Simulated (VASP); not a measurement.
Write the native input for VASP 6.6.1 that does the following.

| Item | Value |
| --- | --- |
| Task | relaxation of cell and atoms |
| Functional | PBE |
| Potentials or basis | VASP PAW PBE potentials, release 64 (Si, B) |
| Cutoff | 500 eV |
| k mesh | 6 × 6 × 3 |
| Occupations | gaussian, width 0.2 eV |
| Spin | no spin polarisation |
| Dipole correction | no |
| Further INCAR settings | ALGO = Normal; EDIFF = 1e-07; IBRION = 2; EDIFFG = -0.08; NSW = 36; ISIF = 3 |

The structure of SiB5 lies in POSCAR:

```
SiB5
1.0
    2.8860000000      0.0000000000      0.0000000000
   -1.4430000000      2.4993493200      0.0000000000
    0.0000000000      0.0000000000      7.0700000000
Si B
1 5
Direct
    0.0000000000      0.0000000000      0.0000000000
    0.6666666700      0.3333333300      0.5833000000
    0.3333333300      0.6666666700      0.6667000000
    0.0000000000      0.0000000000      0.2500000000
    0.6666666700      0.3333333300      0.3333000000
    0.3333333300      0.6666666700      0.9167000000
```

The input as run:

INCAR

```
PREC     = Accurate       # precision mode
ENCUT    = 500            # plane-wave cutoff, eV
EDIFF    = 1E-7           # SCF threshold, eV
ISMEAR   = 0              # smearing method
SIGMA    = 0.2            # smearing width, eV
LREAL    = F              # projectors in reciprocal space
LASPH    = T              # aspherical terms in the spheres
NELM     = 120            # most SCF steps
ALGO     = Normal         # electronic algorithm
ISIF     = 3              # what is computed and relaxed
LWAVE    = F              # write WAVECAR
LCHARG   = F              # write CHGCAR
GGA      = PE             # functional
IBRION   = 2              # ionic algorithm
NSW      = 36             # ionic steps
EDIFFG   = -0.08          # ionic threshold
GGA_COMPAT= F            
NELMIN   = 4
```

KPOINTS

```
regular mesh
0
Gamma
  6 6 3
```

Potentials or basis: VASP PAW PBE potentials, release 64 (Si, B).

Launch:

```console
$ cat potpaw_PBE.64/Si/POTCAR potpaw_PBE.64/B/POTCAR > POTCAR
$ mpirun -np 1 vasp_std > vasp.out
```

It gave:

| Property | Result |
| --- | --- |
| Relaxed volume | 8.26 Å³/atom |
| Relaxed cell | a = 2.883 Å, b = 2.883 Å, c = 6.888 Å, α = 90.00°, β = 90.00°, γ = 120.00° |
| Space group after relaxing (to 0.1 Å) | P3m1 (No. 156) |
| Energy gained by relaxing | 586.3 meV/atom |
| Ionic steps | 25 |
| Pressure after relaxing | 0.2 GPa |
| Largest force after relaxing | 0.076 eV/Å |
| Band gap on the k mesh | zero (an odd number of electrons rules out a gap without spin polarisation) |

Caveat: the k points lie up to 0.42 Å⁻¹ apart in the final cell, too coarse for converged energies and pressures of a metal; an odd number of electrons without spin polarisation forces a metal; a magnetic or distorted state may lie lower; the relaxation stopped at a loose force limit of 0.08 eV/Å, so its end isn't a converged minimum.

It took 3.6 min on 1 thread of Intel Xeon 8481C, on a shared host, peak memory 0.17 GiB.
